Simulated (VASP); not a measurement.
# SrAl2O5 in VASP: further runs

Runs on SrAl2O5. Level: PBE. Tasks: single point.

All numbers are computed with VASP 6.6.1; they aren't measurements. Logs are shortened: lines on timing, memory, paths and dates and some standing lists are left out, and cuts for length are marked.

## 1. The cell of the first run

The structure is tetragonal, space group I4/mmm (No. 139). The conventional cell has a = 5.866 Å, b = 5.866 Å, c = 6.044 Å, α = 90.00°, β = 90.00°, γ = 90.00°. Within 3.1 Å of Sr (site symmetry 4/mmm) lie 6 O at 2.24 to 3.02 Å and 4 Al at 2.93 Å. Al (site symmetry mmm) has 4 O at 2.08 Å within 2.8 Å. O (site symmetry 4/mmm) has 4 O at 1.91 Å within 2.5 Å. Within 2.5 Å of O (site symmetry m2m) lie 1 O at 1.91 Å and 2 Al at 2.08 Å and 1 Sr at 2.24 Å.

The cell was generated, and may not be a known phase.

## 2. Single point, PBE

INCAR reads:

```
SYSTEM = SrAl2O5
  ALGO = Normal
  EDIFF = 1E-6
  ENCUT = 600
  GGA = PE
  GGA_COMPAT = .False.
  ISIF = 2
  ISMEAR = 0
  LASPH = .True.
  LCHARG = .False.
  LREAL = .False.
  LWAVE = .False.
  NBANDS = 33
  NELM = 120
  PREC = Accurate
  SIGMA = 0.2
```

KPOINTS reads:

```
k-points
0
Gamma
  4 4 4
  0 0 0
```

POSCAR reads:

```
SrAl2O5
1.0
   -2.9331347202      2.9331347202      3.0219866291
    2.9331347202     -2.9331347202      3.0219866291
    2.9331347202      2.9331347202     -3.0219866291
Sr Al O
1 2 5
Direct
    0.5000000000      0.5000000000      0.0000000000
    0.5000000000      0.0000000000      0.5000000000
    0.0000000000      0.5000000000      0.5000000000
    0.0000000000      0.0000000000      0.0000000000
    0.2296583531      0.2296583531      0.4593167061
    0.7703416469      0.7703416469      0.5406832939
    0.2296583531      0.7703416469      0.0000000000
    0.7703416469      0.2296583531      0.0000000000
```

Potentials or basis: VASP PAW PBE potentials, release 64 (Sr_sv, Al, O).

Started as:

```
$ cat potpaw_PBE.64/Sr_sv/POTCAR potpaw_PBE.64/Al/POTCAR potpaw_PBE.64/O/POTCAR > POTCAR
$ mpirun -np 1 vasp_std > vasp.out
```

OUTCAR:

```text
SYSTEM = SrAl2O5
   EDIFF = 1E-6
   ENCUT = 600
   GGA = PE
   ISIF = 2
   ISMEAR = 0
   LASPH = .True.
   LREAL = .False.
   NELM = 120
   PREC = Accurate

 ion  position               nearest neighbor table
   1  0.500  0.500  0.000-   7 2.24   8 2.24   6 2.24   5 2.24   3 2.93   2 2.93   2 2.93   3 2.93
                             4 3.02   4 3.02   2 4.21   2 4.21   3 4.21   3 4.21   2 4.21   3 4.21
   2  0.500  0.000  0.500-   8 2.08   7 2.08   5 2.08   6 2.08   1 2.93   1 2.93   3 3.02   3 3.02
                             1 4.21   1 4.21   1 4.21   1 4.21
   3  0.000  0.500  0.500-   7 2.08   8 2.08   5 2.08   6 2.08   1 2.93   1 2.93   2 3.02   2 3.02
                             1 4.21   1 4.21   1 4.21   1 4.21
   4  0.000  0.000  0.000-   5 1.91   6 1.91   7 1.91   8 1.91   1 3.02   1 3.02
   5  0.230  0.230  0.459-   4 1.91   3 2.08   2 2.08   1 2.24
   6  0.770  0.770  0.541-   4 1.91   3 2.08   2 2.08   1 2.24
   7  0.230  0.770  0.000-   4 1.91   2 2.08   3 2.08   1 2.24
   8  0.770  0.230  0.000-   4 1.91   3 2.08   2 2.08   1 2.24

  LATTYP: Found a body centered tetragonal cell.
 ALAT       =     5.8662694404
 C/A-ratio  =     1.0302924746

  Lattice vectors:

 A1 = (  -2.9331347202,   2.9331347202,   3.0219866291)
 A2 = (   2.9331347202,  -2.9331347202,   3.0219866291)
 A3 = (   2.9331347202,   2.9331347202,  -3.0219866291)

Analysis of symmetry for initial positions (statically):
=====================================================================
 Subroutine PRICEL returns:
 Original cell was already a primitive cell.

 Routine SETGRP: Setting up the symmetry group for a
 body centered tetragonal supercell.

 Subroutine GETGRP returns: Found 16 space group operations
 (whereof 16 operations were pure point group operations)
 out of a pool of 16 trial point group operations.

The static configuration has the point symmetry D_4h.

Analysis of symmetry for dynamics (positions and initial velocities):
=====================================================================
 Subroutine PRICEL returns:
 Original cell was already a primitive cell.

 Routine SETGRP: Setting up the symmetry group for a
 body centered tetragonal supercell.

 Subroutine GETGRP returns: Found 16 space group operations
 (whereof 16 operations were pure point group operations)
 out of a pool of 16 trial point group operations.

The dynamic configuration has the point symmetry D_4h.

 Subroutine INISYM returns: Found 16 space group operations
 (whereof 16 operations are pure point group operations),
 and found     1 'primitive' translations

----------------------------------------------------------------------------------------

                                     Primitive cell

  volume of cell :     103.9960

  direct lattice vectors                    reciprocal lattice vectors
    -2.933134720  2.933134720  3.021986629     0.000000000  0.170466088  0.165454074
     2.933134720 -2.933134720  3.021986629     0.170466088  0.000000000  0.165454074
     2.933134720  2.933134720 -3.021986629     0.170466088  0.170466088  0.000000000

  length of vectors
     5.132149819  5.132149819  5.132149819     0.237557862  0.237557862  0.241075453

  position of ions in fractional coordinates (direct lattice)
     0.500000000  0.500000000  0.000000000
     0.500000000  0.000000000  0.500000000
     0.000000000  0.500000000  0.500000000
     0.000000000  0.000000000  0.000000000
     0.229658353  0.229658353  0.459316706
     0.770341647  0.770341647  0.540683294
     0.229658353  0.770341647  0.000000000
     0.770341647  0.229658353  0.000000000

  ion indices of the primitive-cell ions
   primitive index   ion index
                 1           1
                 2           2
                 3           3
                 4           4
                 5           5
                 6           6
                 7           7
                 8           8

----------------------------------------------------------------------------------------

 KPOINTS: k-points

Automatic generation of k-mesh.
 Grid dimensions read from file:
 generate k-points for:    4    4    4

 Generating k-lattice:

  Cartesian coordinates                     Fractional coordinates (reciprocal lattice)
     0.000000000  0.042616522  0.041363519     0.250000000 -0.000000000  0.000000000
     0.042616522  0.000000000  0.041363519    -0.000000000  0.250000000  0.000000000
     0.042616522  0.042616522  0.000000000     0.000000000  0.000000000  0.250000000

  Length of vectors
     0.059389465  0.059389465  0.060268863

  Shift w.r.t. Gamma in fractional coordinates (k-lattice)
     0.000000000  0.000000000  0.000000000

 Subroutine IBZKPT returns following result:
 ===========================================

 Found     13 irreducible k-points:

 Following reciprocal coordinates:
            Coordinates               Weight
  0.000000  0.000000  0.000000      1.000000
  0.250000 -0.000000  0.000000      8.000000
  0.500000 -0.000000  0.000000      4.000000
  0.250000  0.250000  0.000000      8.000000
  0.500000  0.250000  0.000000     16.000000
 -0.250000  0.250000  0.000000      4.000000
  0.500000  0.500000  0.000000      2.000000
  0.250000  0.250000  0.250000      2.000000
 -0.250000  0.250000  0.250000      4.000000
  0.500000  0.500000  0.250000      4.000000
 -0.250000  0.500000  0.250000      8.000000
 -0.250000 -0.250000  0.250000      2.000000
  0.500000  0.500000  0.500000      1.000000
   k-points           NKPTS =     13   k-points in BZ     NKDIM =     13   number of bands    NBANDS=     33
   number of dos      NEDOS =    301   number of ions     NIONS =      8
   total plane-waves  NPLWV =  74088
   dimension x,y,z NGX =    42 NGY =   42 NGZ =   42
   dimension x,y,z NGXF=    84 NGYF=   84 NGZF=   84
   ions per type =               1   2   5
   NGX,Y,Z   is equivalent  to a cutoff of  13.61, 13.61, 13.61 a.u.
   NGXF,Y,Z  is equivalent  to a cutoff of  27.21, 27.21, 27.21 a.u.
 SYSTEM =  SrAl2O5
   PREC   = accura    normal or accurate (medium, high low for compatibility)
   ISTART =      0    job   : 0-new  1-cont  2-samecut
   ICHARG =      2    charge: 1-file 2-atom 10-const
   ISPIN  =      1    spin polarized calculation?
   LNONCOLLINEAR =      F non collinear calculations
   LSORBIT =      F    spin-orbit coupling
   LASPH  =      T    aspherical Exc in radial PAW
   ENCUT  =  600.0 eV  44.10 Ry    6.64 a.u.  10.25 10.25 10.25*2*pi/ulx,y,z
   NELM   =    120;   NELMIN=  2; NELMDL= -5     # of ELM steps
   EDIFF  = 0.1E-05   stopping-criterion for ELM
   LREAL  =      F    real-space projection
   EDIFFG = 0.1E-04   stopping-criterion for IOM
   NSW    =      0    number of steps for IOM
   IBRION =     -1    ionic relax: 0-MD 1-quasi-New 2-CG
   NFREE  =      0    steps in history (QN), initial steepest desc. (CG)
   ISIF   =      2    stress and relaxation
   ISYM   =      2    0-nonsym 1-usesym 2-fastsym
   POTIM  = 0.5000    time-step for ionic-motion
   TEBEG  =    0.0;   TEEND  =   0.0 temperature during run
   PSTRESS=    0.0 pullay stress
   NELECT =      46.0000    total number of electrons
   NUPDOWN=      -1.0000    fix difference up-down
   EMIN   =  10.00;   EMAX   =-10.00  energy-range for DOS
   EFERMI =   0.00;   METHOD = LEGACY
   ISMEAR =     0;   SIGMA  =   0.20  broadening in eV -4-tet -1-fermi 0-gaus
   EFERMI_NEDOS =   21; number of points for ismear=-14 and -15
   IALGO  =     38    algorithm
   IMIX   =      4    mixing-type and parameters
     AMIX     =   0.40;   BMIX     =  1.00
     AMIX_MAG =   1.60;   BMIX_MAG =  1.00
  volume/ion in A,a.u.               =      13.00        87.72
  Fermi-wavevector in a.u.,A,eV,Ry     =   1.247351  2.357151 21.169085  1.555884
  Thomas-Fermi vector in A             =   2.381487
   LORBIT       =      0    0 simple, 1 ext, 2 COOP (PROOUT), +10 PAW based schemes
   GGA     = PE    functional components
   LHFCALC =     F    Hartree Fock is set to
   AEXX    =    0.0000 exact exchange contribution
   IVDW    =     0    specifies the selected vdW correction
   LEPSILON=     F    determine dielectric tensor
   LRPA    =     F    only Hartree local field effects (RPA)
 non-spin polarized calculation
 Gauss-broadening in eV      SIGMA  =   0.20
  energy-cutoff  :      600.00
  volume of cell :      104.00
 maximum number of plane-waves:      3492
 NGX is ok and might be reduce to    42
   NGX = 21   NGY = 21   NGZ = 21

 number of electron      46.0000001 magnetization

 Free energy of the ion-electron system (eV)
  ---------------------------------------------------
  ext. energy  EPLUGINS =         0.00000000
  ---------------------------------------------------
  free energy    TOTEN  =       -40.99276879 eV

  energy without entropy =      -40.89196069  energy(sigma->0) =      -40.94236474

 E-fermi :   4.5281     XC(G=0): -10.1434

 val. band max:        4.4403142227   @ k =  -0.2500   0.2500   0.0000
 cond. band min:       4.5334404840   @ k =   0.5000   0.5000   0.2500
 fundamental gap:      0.0931262612
 Fermi energy:         4.5281380093

 k-point     1 :       0.0000    0.0000    0.0000
  band No.  band energies     occupation
      1     -29.5902      2.00000
      2     -16.1708      2.00000
      3     -14.8055      2.00000
      4     -14.8055      2.00000
      5     -13.8115      2.00000
      6     -12.4930      2.00000
[... 25 lines left out ...]
     32      11.5325      0.00000
     33      11.9379      0.00000

 k-point     2 :       0.2500   -0.0000    0.0000
  band No.  band energies     occupation
      1     -29.5888      2.00000
      2     -16.2330      2.00000
      3     -14.7588      2.00000
      4     -14.5829      2.00000
      5     -13.9692      2.00000
      6     -12.9634      2.00000
[... 25 lines left out ...]
     32      11.2214      0.00000
     33      12.2274      0.00000
[... 358 lines left out ...]
     32      10.2650      0.00000
     33      11.3192      0.00000

 k-point    13 :       0.5000    0.5000    0.5000
  band No.  band energies     occupation
      1     -29.5857      2.00000
      2     -16.0305      2.00000
      3     -15.0773      2.00000
      4     -15.0773      2.00000
      5     -13.5887      2.00000
      6     -12.3319      2.00000
[... 25 lines left out ...]
     32      10.0219      0.00000
     33      10.1378      0.00000

------------------------ aborting loop because EDIFF is reached ----------------------------------------

  FORCE on cell =-STRESS in cart. coord.  units (eV):
  Direction    XX          YY          ZZ          XY          YZ          ZX
  --------------------------------------------------------------------------------------
  -------------------------------------------------------------------------------------
  Total        0.3459302      0.3459302     -0.0605212      0.0000000     -0.0000000     -0.0000000
  in kB        5.3294510      5.3294510     -0.9323978      0.0000000     -0.0000000     -0.0000000
  external PRESSURE =       3.2421681 kB  Pullay stress =       0.0000000 kB

 VOLUME and BASIS-vectors are now :
 -----------------------------------------------------------------------------
  energy-cutoff  :      600.00
  volume of cell :      104.00
      direct lattice vectors                 reciprocal lattice vectors
    -2.933134720  2.933134720  3.021986629     0.000000000  0.170466088  0.165454074
     2.933134720 -2.933134720  3.021986629     0.170466088  0.000000000  0.165454074
     2.933134720  2.933134720 -3.021986629     0.170466088  0.170466088  0.000000000

 POSITION                                       TOTAL-FORCE (eV/Angst)
 -----------------------------------------------------------------------------------
      0.00000      0.00000      3.02199         0.000000      0.000000     -0.000000
      0.00000      2.93313      0.00000         0.000000     -0.000000     -0.000000
      2.93313      0.00000      0.00000         0.000000     -0.000000     -0.000000
      0.00000      0.00000      0.00000        -0.000000      0.000000     -0.000000
      1.34724      1.34724      0.00000        -0.068213     -0.068213      0.000000
      1.58590      1.58590      3.02199         0.068213      0.068213     -0.000000
      1.58590     -1.58590      3.02199         0.068213     -0.068213     -0.000000
     -1.58590      1.58590      3.02199        -0.068213      0.068213     -0.000000
 -----------------------------------------------------------------------------------
    total drift:                               -0.000000     -0.000000     -0.000000

  FREE ENERGIE OF THE ION-ELECTRON SYSTEM (eV)
  ---------------------------------------------------
  free  energy   TOTEN  =       -40.9927687919 eV

  energy  without entropy=      -40.8919606874  energy(sigma->0) =      -40.94236474
```

Wall time 83 s (1 thread of Intel Xeon 8481C, shared host); peak memory 0.27 GiB.

What came out:

- Free energy: -40.9928 eV
- Pressure: 0.3 GPa
- Largest force: 0.096 eV/Å
- Band gap on the k mesh: zero (bands 23 and 24 overlap by 1.64 eV)

Forces in eV/Å, atoms in the order of the input:
```
Sr   0.000  0.000  0.000
Al   0.000  0.000  0.000
Al   0.000  0.000  0.000
O    0.000  0.000  0.000
O   -0.068 -0.068  0.000
O    0.068  0.068  0.000
O    0.068 -0.068  0.000
O   -0.068  0.068  0.000
```

Caveat: the k points lie up to 0.37 Å⁻¹ apart, too coarse for converged energies and pressures of a metal.

## 3. Single point, PBE

This run uses another cell than the first one, of 10.65 Å³/atom.

INCAR reads:

```
PREC = Accurate
ENCUT = 600
EDIFF = 1E-6
ISMEAR = 0
SIGMA = 0.2
LREAL = F
LASPH = T
NELM = 120
ALGO = Normal
ISIF = 2
LWAVE = F
LCHARG = F
GGA = PE
NBANDS = 33
GGA_COMPAT = F
```

KPOINTS reads:

```
Automatic mesh
0
Gamma
  5 5 5
```

POSCAR reads:

```
SrAl2O5
1.0
   -2.7898546257      2.7898546257      2.7358824311
    2.7898546257     -2.7898546257      2.7358824311
    2.7898546257      2.7898546257     -2.7358824311
Sr Al O
1 2 5
Direct
    0.5000000000      0.5000000000      0.0000000000
    0.5000000000      0.0000000000      0.5000000000
    0.0000000000      0.5000000000      0.5000000000
    0.5000000000      0.5000000000      0.5000000000
    0.0000000000      0.0000000000      0.5000000000
    0.5000000000      0.0000000000      0.0000000000
    0.0000000000      0.5000000000      0.0000000000
    0.0000000000      0.0000000000      0.0000000000
```

Potentials or basis: VASP PAW PBE potentials, release 64 (Sr_sv, Al, O).

Started as:

```
$ cat potpaw_PBE.64/Sr_sv/POTCAR potpaw_PBE.64/Al/POTCAR potpaw_PBE.64/O/POTCAR > POTCAR
$ mpirun -np 1 vasp_std > vasp.out
```

Wall time 84 s (1 thread of Intel Xeon 8481C, shared host); peak memory 0.27 GiB.

The run converged. Its results:

```
Free energy            : -39.3292 eV
Pressure               : 1.0 GPa
Band gap on the k mesh : zero (bands 23 and 24 overlap by 1.06 eV)
```

Stress tensor (GPa, compression positive):
```
1.27 0.00 0.00
0.00 1.27 0.00
0.00 0.00 0.49
```

Levels at points of the mesh, in eV from the Fermi level:
```tsv
k point	band 20	band 21	band 22	band 23	band 24	band 25	band 26	band 27
(0.00, 0.00, 0.00)	-1.58	-1.38	-1.27	-0.72	0.46	0.53	0.53	5.97
```

## 4. Single point, PBE

This run uses another cell than the first one, of 18.08 Å³/atom.

INCAR reads:

```
SYSTEM = SrAl2O5
PREC = Accurate
ENCUT = 600
EDIFF = 1E-6
ISMEAR = 0
SIGMA = 0.2
LREAL = .FALSE.
LASPH = .TRUE.
NELM = 120
ALGO = Normal
ISIF = 2
LWAVE = .FALSE.
LCHARG = .FALSE.
GGA = PE
NBANDS = 33
GGA_COMPAT = .FALSE.
```

KPOINTS reads:

```
regular mesh
0
G
  4 4 4
  0 0 0
```

POSCAR reads:

```
SrAl2O5
1.0
   -3.7748182899      3.7748182899      2.5381671153
    3.7748182899     -3.7748182899      2.5381671153
    3.7748182899      3.7748182899     -2.5381671153
Sr Al O
1 2 5
Direct
    0.0000000000      0.0000000000      0.0000000000
    0.2500000000      0.7500000000      0.5000000000
    0.7500000000      0.2500000000      0.5000000000
    0.0024556286      0.6669219996      0.6693776282
    0.6669219996      0.9975443714      0.6644663709
    0.3330780004      0.0024556286      0.3355336291
    0.9975443714      0.3330780004      0.3306223718
    0.5000000000      0.5000000000      0.0000000000
```

Started as:

```
$ cat potpaw_PBE.64/Sr_sv/POTCAR potpaw_PBE.64/Al/POTCAR potpaw_PBE.64/O/POTCAR > POTCAR
$ mpirun -np 1 vasp_std > vasp.out
```

Wall time 3.2 min (1 thread of Intel Xeon 8481C, shared host); peak memory 0.36 GiB.

It converged, with:

```yaml
Free_energy: -51.0140 eV
Pressure: 0.1 GPa
Largest_force: 0.007 eV/Å
Band_gap_on_the_k_mesh: zero (bands 23 and 24 overlap by 0.17 eV)
```

Forces on the atoms (eV/Å):
```
Sr   0.000  0.000  0.000
Al   0.000  0.000  0.000
Al   0.000  0.000  0.000
O   -0.005 -0.004  0.000
O    0.004 -0.005  0.000
O   -0.004  0.005  0.000
O    0.005  0.004  0.000
O    0.000  0.000  0.000
```

Levels at points of the mesh, in eV from the Fermi level:
| k point | band 21 | band 22 | band 23 | band 24 | band 25 | band 26 |
| --- | --- | --- | --- | --- | --- | --- |
| (0.00, 0.00, 0.00) | 0.01 | 0.01 | 0.03 | 0.23 | 4.82 | 8.34 |
| (0.50, 0.00, 0.00) | -0.38 | -0.21 | -0.18 | -0.12 | 7.58 | 7.74 |
| (0.50, 0.50, 0.00) | -0.11 | -0.10 | 0.03 | 0.08 | 6.24 | 7.20 |
| (0.50, 0.50, 0.50) | -0.18 | 0.02 | 0.02 | 0.02 | 6.75 | 8.02 |

Caveat: the k points lie up to 0.37 Å⁻¹ apart.

## 5. The runs side by side

| cell | k mesh | gap on the mesh (eV) | pressure (GPa) | largest force (eV/Å) |
| --- | --- | --- | --- | --- |
| a = 5.132 Å, angles 110.3, 110.3, 107.9°, 8 atoms, atomic positions A | 4 × 4 × 4 | none | 0.3 | 0.10 |
| a = 4.801 Å, angles 108.9, 108.9, 110.5°, 8 atoms, atomic positions B | 5 × 5 × 5 | none | 1.0 | - |
| a = 5.911 Å, angles 100.6, 100.6, 129.1°, 8 atoms, atomic positions C | 4 × 4 × 4 | none | 0.1 | 0.01 |

Alike in all rows: task single point; level PBE; potentials or basis VASP PAW PBE potentials, release 64 (Sr_sv, Al, O); no spin polarisation; cutoff (eV) 600; smearing gaussian 0.2 eV.

Caveats: some runs use coarse meshes.

Absolute energies hang on the potentials; compare differences alone.

The gap in the log of VASP goes by the Fermi energy; the results here count the filled bands.